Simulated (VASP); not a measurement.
Wanted: the native input for a VASP 6.6.1 run.

| Quantity | Value |
| --- | --- |
| Task | single point |
| Functional | PBE |
| Dispersion | D3(BJ) |
| Potentials or basis | VASP PAW PBE potentials, release 64 (Ga_d, Sb) |
| Cutoff | 400 eV |
| k mesh | 6 × 6 × 1 |
| Occupations | gaussian, width 0.05 eV |
| Spin | no spin polarisation |
| Dipole correction | yes |
| Further INCAR settings | ALGO = Normal; EDIFF = 1e-06; NBANDS = 26; NELMDL = -8 |

The structure of GaSb lies in POSCAR:

```
GaSb
1.0
    4.3491655765      0.0000000000      0.0000000000
   -2.1745827882      3.7664878745      0.0000000000
    0.0000000000      0.0000000000     18.9102903910
Ga Sb
2 2
Direct
    0.3333333333      0.6666666667      0.2968981916
    0.3333333333      1.6666666667      0.4671545190
    0.6666666667      0.3333333333      0.2379656741
    0.6666666667      1.3333333333      0.4022717181
```

This cell differs from its parent crystal: layers slid over each other, then relaxed in part.

These files were run (other wordings do the same):

INCAR

```
SYSTEM = GaSb
PREC     = Accurate       ! precision mode
ENCUT    = 400            ! plane-wave cutoff, eV
EDIFF    = 1E-6           ! SCF threshold, eV
ISMEAR   = 0              ! smearing method
SIGMA    = 0.05           ! smearing width, eV
LREAL    = .False.        ! projectors in reciprocal space
LASPH    = .True.         ! aspherical terms in the spheres
NELM     = 120            ! most SCF steps
ALGO     = Normal         ! electronic algorithm
ISIF     = 2              ! what is computed and relaxed
LWAVE    = .False.        ! write WAVECAR
LCHARG   = .False.        ! write CHGCAR
LDIPOL   = .True.       
IDIPOL   = 3            
DIPOL    = 0.5 0.5 0.351
GGA      = PE             ! functional
IVDW     = 12             ! dispersion correction
NBANDS   = 26             ! bands
GGA_COMPAT= .False.      
NELMDL   = -8
```

KPOINTS

```
regular mesh
0
Gamma
  6 6 1
  0 0 0
```

Potentials or basis: VASP PAW PBE potentials, release 64 (Ga_d, Sb).

Command:

```console
$ cat potpaw_PBE.64/Ga_d/POTCAR potpaw_PBE.64/Sb/POTCAR > POTCAR
$ mpirun -np 1 vasp_std > vasp.out
```

Results of the run:

```json
{
 "Largest force": "0.025 eV/Å",
 "Band gap on the k mesh": "zero (bands 18 and 19 overlap by 0.67 eV)",
 "Dispersion energy per atom": "-0.232 eV"
}
```

Caveat: the cell differs from its parent crystal (layers slid over each other, then relaxed in part); spin-orbit coupling is left out, which moves the levels of the heavy elements.

Wall time 66 s on 1 thread of Intel Xeon 8481C, with other jobs on the host, peak memory 0.3 GiB.
